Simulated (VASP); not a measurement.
# Si4Se3 (P-42m) in VASP: single point with PBE

Aim: the single point of Si4Se3 with PBE.

Everything below comes from runs of VASP 6.6.1. Logs are shortened: lines on timing, memory, paths and dates and some standing lists are left out, and cuts for length are marked.

## 1. The cell of the first run

The structure is tetragonal, space group P-42m (No. 111). The conventional cell has a = 4.723 Å, b = 4.723 Å, c = 7.555 Å, α = 90.00°, β = 90.00°, γ = 90.00°. Within 3.5 Å of Si (site symmetry m) lie 3 Se at 2.45 to 2.60 Å and 4 Si at 3.25 to 3.43 Å. Within 3.4 Å of Se (site symmetry -42m) lie 4 Si at 2.50 Å and 4 Se at 3.34 Å. Se (site symmetry -42m) has 4 Si at 2.60 Å within 3.4 Å. Within 3.2 Å of Se (site symmetry -42m) lie 4 Si at 2.45 Å.

The cell was generated, and may not be a known phase.

## 2. Single point, PBE

INCAR

```
SYSTEM = Si4Se3
  PREC = Accurate
  ENCUT = 500
  EDIFF = 1E-6
  ISMEAR = 0
  SIGMA = 0.2
  LREAL = .FALSE.
  LASPH = .TRUE.
  NELM = 120
  ALGO = Normal
  ISIF = 2
  LWAVE = .FALSE.
  LCHARG = .FALSE.
  GGA = PE
  NBANDS = 26
  GGA_COMPAT = .FALSE.
```

KPOINTS

```
Automatic mesh
0
G
  3 3 3
  0 0 0
```

POSCAR

```
Si4Se3
1.0
    4.7228341225      0.0000000000      0.0000000000
    0.0000000000      4.7228341225      0.0000000000
    0.0000000000      0.0000000000      7.5548601402
Si Se
4 3
Direct
    0.2564783292      0.2564783292      0.2416808519
    0.7435216708      0.7435216708      0.2416808519
    0.7435216708      0.2564783292      0.7583191481
    0.2564783292      0.7435216708      0.7583191481
    0.0000000000      0.0000000000      0.0000000000
    0.0000000000      0.0000000000      0.5000000000
    0.5000000000      0.5000000000      0.0000000000
```

Potentials or basis: VASP PAW PBE potentials, release 64 (Si, Se).

Started as:

```
> cat potpaw_PBE.64/Si/POTCAR potpaw_PBE.64/Se/POTCAR > POTCAR
> mpirun -np 1 vasp_std > vasp.out
```

OUTCAR:

```text
SYSTEM = Si4Se3
   PREC = Accurate
   ENCUT = 500
   EDIFF = 1E-6
   ISMEAR = 0
   LREAL = .FALSE.
   LASPH = .TRUE.
   NELM = 120
   ISIF = 2
   GGA = PE

 ion  position               nearest neighbor table
   1  0.256  0.256  0.242-   7 2.45   5 2.50   6 2.60
   2  0.744  0.744  0.242-   7 2.45   5 2.50   6 2.60
   3  0.744  0.256  0.758-   7 2.45   5 2.50   6 2.60
   4  0.256  0.744  0.758-   7 2.45   5 2.50   6 2.60
   5  0.000  0.000  0.000-   1 2.50   2 2.50   3 2.50   4 2.50
   6  0.000  0.000  0.500-   1 2.60   2 2.60   3 2.60   4 2.60
   7  0.500  0.500  0.000-   1 2.45   2 2.45   3 2.45   4 2.45

  LATTYP: Found a simple tetragonal cell.
 ALAT       =     4.7228341225
 C/A-ratio  =     1.5996454553

  Lattice vectors:

 A1 = (   4.7228341225,   0.0000000000,   0.0000000000)
 A2 = (   0.0000000000,   4.7228341225,   0.0000000000)
 A3 = (   0.0000000000,   0.0000000000,   7.5548601402)

Analysis of symmetry for initial positions (statically):
=====================================================================
 Subroutine PRICEL returns:
 Original cell was already a primitive cell.

 Routine SETGRP: Setting up the symmetry group for a
 simple tetragonal supercell.

 Subroutine GETGRP returns: Found  8 space group operations
 (whereof  8 operations were pure point group operations)
 out of a pool of 16 trial point group operations.

The static configuration has the point symmetry D_2d.

Analysis of symmetry for dynamics (positions and initial velocities):
=====================================================================
 Subroutine PRICEL returns:
 Original cell was already a primitive cell.

 Routine SETGRP: Setting up the symmetry group for a
 simple tetragonal supercell.

 Subroutine GETGRP returns: Found  8 space group operations
 (whereof  8 operations were pure point group operations)
 out of a pool of 16 trial point group operations.

The dynamic configuration has the point symmetry D_2d.

 Subroutine INISYM returns: Found  8 space group operations
 (whereof  8 operations are pure point group operations),
 and found     1 'primitive' translations

----------------------------------------------------------------------------------------

                                     Primitive cell

  volume of cell :     168.5124

  direct lattice vectors                    reciprocal lattice vectors
     4.722834123  0.000000000  0.000000000     0.211737269  0.000000000  0.000000000
     0.000000000  4.722834123  0.000000000     0.000000000  0.211737269  0.000000000
     0.000000000  0.000000000  7.554860140     0.000000000  0.000000000  0.132365124

  length of vectors
     4.722834123  4.722834123  7.554860140     0.211737269  0.211737269  0.132365124

  position of ions in fractional coordinates (direct lattice)
     0.256478329  0.256478329  0.241680852
     0.743521671  0.743521671  0.241680852
     0.743521671  0.256478329  0.758319148
     0.256478329  0.743521671  0.758319148
     0.000000000  0.000000000  0.000000000
     0.000000000  0.000000000  0.500000000
     0.500000000  0.500000000  0.000000000

  ion indices of the primitive-cell ions
   primitive index   ion index
                 1           1
                 2           2
                 3           3
                 4           4
                 5           5
                 6           6
                 7           7

----------------------------------------------------------------------------------------

 KPOINTS: Automatic mesh

Automatic generation of k-mesh.
 Grid dimensions read from file:
 generate k-points for:    3    3    3

 Generating k-lattice:

  Cartesian coordinates                     Fractional coordinates (reciprocal lattice)
     0.070579090  0.000000000  0.000000000     0.333333333  0.000000000  0.000000000
     0.000000000  0.070579090  0.000000000     0.000000000  0.333333333  0.000000000
     0.000000000  0.000000000  0.044121708     0.000000000  0.000000000  0.333333333

  Length of vectors
     0.070579090  0.070579090  0.044121708

  Shift w.r.t. Gamma in fractional coordinates (k-lattice)
     0.000000000  0.000000000  0.000000000

 Subroutine IBZKPT returns following result:
 ===========================================

 Found      6 irreducible k-points:

 Following reciprocal coordinates:
            Coordinates               Weight
  0.000000  0.000000  0.000000      1.000000
  0.333333  0.000000  0.000000      4.000000
  0.333333  0.333333  0.000000      4.000000
  0.000000  0.000000  0.333333      2.000000
  0.333333  0.000000  0.333333      8.000000
  0.333333  0.333333  0.333333      8.000000
   k-points           NKPTS =      6   k-points in BZ     NKDIM =      6   number of bands    NBANDS=     26
   number of dos      NEDOS =    301   number of ions     NIONS =      7
   total plane-waves  NPLWV =  72576
   dimension x,y,z NGX =    36 NGY =   36 NGZ =   56
   dimension x,y,z NGXF=    72 NGYF=   72 NGZF=  112
   ions per type =               4   3
   NGX,Y,Z   is equivalent  to a cutoff of  12.67, 12.67, 12.32 a.u.
   NGXF,Y,Z  is equivalent  to a cutoff of  25.34, 25.34, 24.65 a.u.
 SYSTEM =  Si4Se3
   PREC   = accura    normal or accurate (medium, high low for compatibility)
   ISTART =      0    job   : 0-new  1-cont  2-samecut
   ICHARG =      2    charge: 1-file 2-atom 10-const
   ISPIN  =      1    spin polarized calculation?
   LNONCOLLINEAR =      F non collinear calculations
   LSORBIT =      F    spin-orbit coupling
   LASPH  =      T    aspherical Exc in radial PAW
   ENCUT  =  500.0 eV  36.75 Ry    6.06 a.u.   8.61  8.61 13.77*2*pi/ulx,y,z
   NELM   =    120;   NELMIN=  2; NELMDL= -5     # of ELM steps
   EDIFF  = 0.1E-05   stopping-criterion for ELM
   LREAL  =      F    real-space projection
   EDIFFG = 0.1E-04   stopping-criterion for IOM
   NSW    =      0    number of steps for IOM
   IBRION =     -1    ionic relax: 0-MD 1-quasi-New 2-CG
   NFREE  =      0    steps in history (QN), initial steepest desc. (CG)
   ISIF   =      2    stress and relaxation
   ISYM   =      2    0-nonsym 1-usesym 2-fastsym
   POTIM  = 0.5000    time-step for ionic-motion
   TEBEG  =    0.0;   TEEND  =   0.0 temperature during run
   PSTRESS=    0.0 pullay stress
   NELECT =      34.0000    total number of electrons
   NUPDOWN=      -1.0000    fix difference up-down
   EMIN   =  10.00;   EMAX   =-10.00  energy-range for DOS
   EFERMI =   0.00;   METHOD = LEGACY
   ISMEAR =     0;   SIGMA  =   0.20  broadening in eV -4-tet -1-fermi 0-gaus
   EFERMI_NEDOS =   21; number of points for ismear=-14 and -15
   IALGO  =     38    algorithm
   IMIX   =      4    mixing-type and parameters
     AMIX     =   0.40;   BMIX     =  1.00
     AMIX_MAG =   1.60;   BMIX_MAG =  1.00
  volume/ion in A,a.u.               =      24.07       162.45
  Fermi-wavevector in a.u.,A,eV,Ry     =   0.960190  1.814496 12.544094  0.921965
  Thomas-Fermi vector in A             =   2.089452
   LORBIT       =      0    0 simple, 1 ext, 2 COOP (PROOUT), +10 PAW based schemes
   GGA     = PE    functional components
   LHFCALC =     F    Hartree Fock is set to
   AEXX    =    0.0000 exact exchange contribution
   IVDW    =     0    specifies the selected vdW correction
   LEPSILON=     F    determine dielectric tensor
   LRPA    =     F    only Hartree local field effects (RPA)
 non-spin polarized calculation
 Gauss-broadening in eV      SIGMA  =   0.20
  energy-cutoff  :      500.00
  volume of cell :      168.51
 maximum number of plane-waves:      4308
 NGX is ok and might be reduce to    36

 number of electron      34.0000000 magnetization

 Free energy of the ion-electron system (eV)
  ---------------------------------------------------
  ext. energy  EPLUGINS =         0.00000000
  ---------------------------------------------------
  free energy    TOTEN  =       -28.69593824 eV

  energy without entropy =      -28.62549212  energy(sigma->0) =      -28.66071518

 E-fermi :   4.2566     XC(G=0):  -9.0989

 val. band max:        4.2357696870   @ k =   0.3333   0.3333   0.3333
 cond. band min:       4.4107736615   @ k =   0.0000   0.0000   0.0000
 fundamental gap:      0.1750039745
 Fermi energy:         4.2566168277

 k-point     1 :       0.0000    0.0000    0.0000
  band No.  band energies     occupation
      1     -10.9827      2.00000
      2      -9.2380      2.00000
      3      -8.7987      2.00000
      4      -5.4486      2.00000
      5      -2.9047      2.00000
      6      -2.9047      2.00000
[... 18 lines left out ...]
     25       7.6767      0.00000
     26       7.7813      0.00000

 k-point     2 :       0.3333    0.0000    0.0000
  band No.  band energies     occupation
      1     -10.5645      2.00000
      2      -9.5740      2.00000
      3      -9.0100      2.00000
      4      -4.9368      2.00000
      5      -3.6120      2.00000
      6      -2.7247      2.00000
[... 18 lines left out ...]
     25       8.9492      0.00000
     26       9.4037      0.00000

 k-point     3 :       0.3333    0.3333    0.0000
  band No.  band energies     occupation
      1     -10.2820      2.00000
      2      -9.7304      2.00000
      3      -8.9750      2.00000
      4      -4.5374      2.00000
      5      -3.8391      2.00000
      6      -3.3585      2.00000
[... 18 lines left out ...]
     25       8.3610      0.00000
     26       8.7759      0.00000

 k-point     4 :       0.0000    0.0000    0.3333
  band No.  band energies     occupation
      1     -10.9410      2.00000
      2      -9.3271      2.00000
      3      -8.8601      2.00000
      4      -4.9039      2.00000
      5      -2.8896      2.00000
      6      -2.8896      2.00000
[... 18 lines left out ...]
     25       7.7513      0.00000
     26       8.5802      0.00000

 k-point     5 :       0.3333    0.0000    0.3333
  band No.  band energies     occupation
      1     -10.5179      2.00000
      2      -9.5248      2.00000
      3      -9.1977      2.00000
      4      -4.5359      2.00000
      5      -3.5294      2.00000
      6      -2.5559      2.00000
[... 18 lines left out ...]
     25       8.2467      0.00000
     26       8.4308      0.00000

 k-point     6 :       0.3333    0.3333    0.3333
  band No.  band energies     occupation
      1     -10.2301      2.00000
      2      -9.7008      2.00000
      3      -9.1333      2.00000
      4      -4.2409      2.00000
      5      -3.8111      2.00000
      6      -3.2400      2.00000
[... 18 lines left out ...]
     25       8.4715      0.00000
     26       9.1421      0.00000

------------------------ aborting loop because EDIFF is reached ----------------------------------------

  FORCE on cell =-STRESS in cart. coord.  units (eV):
  Direction    XX          YY          ZZ          XY          YZ          ZX
  --------------------------------------------------------------------------------------
  -------------------------------------------------------------------------------------
  Total        0.0416421      0.0416421      0.1031530      0.0000000      0.0000000     -0.0000000
  in kB        0.3959232      0.3959232      0.9807557      0.0000000      0.0000000     -0.0000000
  external PRESSURE =       0.5908674 kB  Pullay stress =       0.0000000 kB

 VOLUME and BASIS-vectors are now :
 -----------------------------------------------------------------------------
  energy-cutoff  :      500.00
  volume of cell :      168.51
      direct lattice vectors                 reciprocal lattice vectors
     4.722834123  0.000000000  0.000000000     0.211737269  0.000000000  0.000000000
     0.000000000  4.722834123  0.000000000     0.000000000  0.211737269  0.000000000
     0.000000000  0.000000000  7.554860140     0.000000000  0.000000000  0.132365124

 POSITION                                       TOTAL-FORCE (eV/Angst)
 -----------------------------------------------------------------------------------
      1.21130      1.21130      1.82587        -0.004712     -0.004712      0.007132
      3.51153      3.51153      1.82587         0.004712      0.004712      0.007132
      3.51153      1.21130      5.72900         0.004712     -0.004712     -0.007132
      1.21130      3.51153      5.72900        -0.004712      0.004712     -0.007132
      0.00000      0.00000      0.00000         0.000000      0.000000      0.000000
      0.00000      0.00000      3.77743        -0.000000      0.000000      0.000000
      2.36142      2.36142      0.00000        -0.000000     -0.000000      0.000000
 -----------------------------------------------------------------------------------
    total drift:                               -0.000000     -0.000000     -0.000000

  FREE ENERGIE OF THE ION-ELECTRON SYSTEM (eV)
  ---------------------------------------------------
  free  energy   TOTEN  =       -28.6959382359 eV

  energy  without entropy=      -28.6254921202  energy(sigma->0) =      -28.66071518
```

It took 47 s on 1 thread of Intel Xeon 8259CL, shared host; peak memory 0.24 GiB.

What came out:

* Free energy: -28.6959 eV
* Pressure: 0.1 GPa
* Largest force: 0.010 eV/Å
* Band gap on the k mesh: zero (bands 17 and 18 overlap by 1.12 eV)

Forces in eV/Å, atoms in the order of the input:
```
Si  -0.005 -0.005  0.007
Si   0.005  0.005  0.007
Si   0.005 -0.005 -0.007
Si  -0.005  0.005 -0.007
Se   0.000  0.000  0.000
Se   0.000  0.000  0.000
Se   0.000  0.000  0.000
```

Caveat: the k points lie up to 0.44 Å⁻¹ apart, too coarse for converged energies and pressures of a metal.

The gap in the log of VASP goes by the Fermi energy; the results here count the filled bands.